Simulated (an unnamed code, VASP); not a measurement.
## B in VASP and in the unnamed code

The input INCAR:

```
ALGO     = Normal         # electronic algorithm
EDIFF    = 1E-6           # SCF threshold, eV
EDIFFG   = -0.04          # ionic threshold
ENCUT    = 600            # plane-wave cutoff, eV
GGA      = PE             # functional
IBRION   = 2              # ionic algorithm
ISIF     = 3              # what is computed and relaxed
ISMEAR   = 0              # smearing method
LASPH    = True           # aspherical terms in the spheres
LCHARG   = False          # write CHGCAR
LREAL    = False          # projectors in reciprocal space
LWAVE    = False          # write WAVECAR
NELM     = 80             # most SCF steps
NSW      = 90             # ionic steps
PREC     = Accurate       # precision mode
SIGMA    = 0.1            # smearing width, eV
```

Contents of KPOINTS:

```
k-points
0
Gamma
  8 8 8
```

POSCAR

```
B
1.0
   -1.4954918200      1.7447132200      2.5953845100
    1.4954918200     -1.7447132200      2.5953845100
    1.4954918200      1.7447132200     -2.5953845100
B
3
Direct
    0.5000000000      0.0000000000      0.5000000000
    0.0000000000      0.0000000000      0.0000000000
    0.5000000000      0.5000000000      0.0000000000
```

Input for the unnamed code:

```yaml
crystal:
  lattice:
    - [-1.49549182, 1.74471322, 2.59538451]
    - [1.49549182, -1.74471322, 2.59538451]
    - [1.49549182, 1.74471322, -2.59538451]
  atoms:
    - { symbol: B, position: [0.5, 0.0, 0.5] }
    - { symbol: B, position: [0.0, 0.0, 0.0] }
    - { symbol: B, position: [0.5, 0.5, 0.0] }
basis:
  ecutwfc: 420
kpoints:
  mp_grid: { grid: [8, 8, 8] }
hamiltonian:
  xc: pbe
scf:
  occupations: { method: gaussian, width: 0.1 }
  lower_state_search: "off"
output:
  forces: true
  stress: true
  eigenvalues: true
relax:
  adjacent_minimum: "off"
  f_tol: 0.04
  max_steps: 70
  cell: { stress_tol: 0.4 }
```

Alike in both runs: task relaxation of cell and atoms; functional PBE; k mesh 8 × 8 × 8; occupations gaussian, width 0.1 eV; no spin polarisation.

```csv
,VASP,unnamed code
version,VASP 6.6.1,unnamed code
potentials or method,"VASP PAW PBE potentials, release 64 (B), cutoff 600 eV","scalar-relativistic, plane waves, PAW"
valence electrons in the cell,9,9
```

```tsv
	VASP	unnamed code	unnamed code less VASP
gap on the k mesh at the Fermi level, each at its own relaxed structure (eV)	none	none	-
relaxed volume (Å³/atom)	12.20	12.99	+0.797
relaxed cell length with the largest relative difference (Å)	4.397	4.617	+0.2208
```

A gap of «none» marks a metal or a gap that the smearing closes. One of these differences is far larger than is usual between the two programs; its cause wasn't traced.

Noted on VASP's run: the volume moved by over 15 %.

Time and hardware:

|  | VASP | unnamed code |
| --- | --- | --- |
| wall time | not given | 47 s |
| run on | 1 core | 1 thread |
| processor | Intel Xeon Platinum 8259CL (Skylake/Cascade Lake) | Intel Xeon Platinum 8259CL (Skylake/Cascade Lake) |
| launch command | `mpirun -np 1 vasp_std > vasp.out` | `dft run input.yaml --threads 1 --pin off --max-ram 2560MiB --backend cpu --events-out ev --progress --plain --runs-dir out` |

Each run was timed once on a host shared with other jobs, which can slow it. The unnamed code's time covers its whole relaxation, of 21 steps. The unnamed code was a development build.
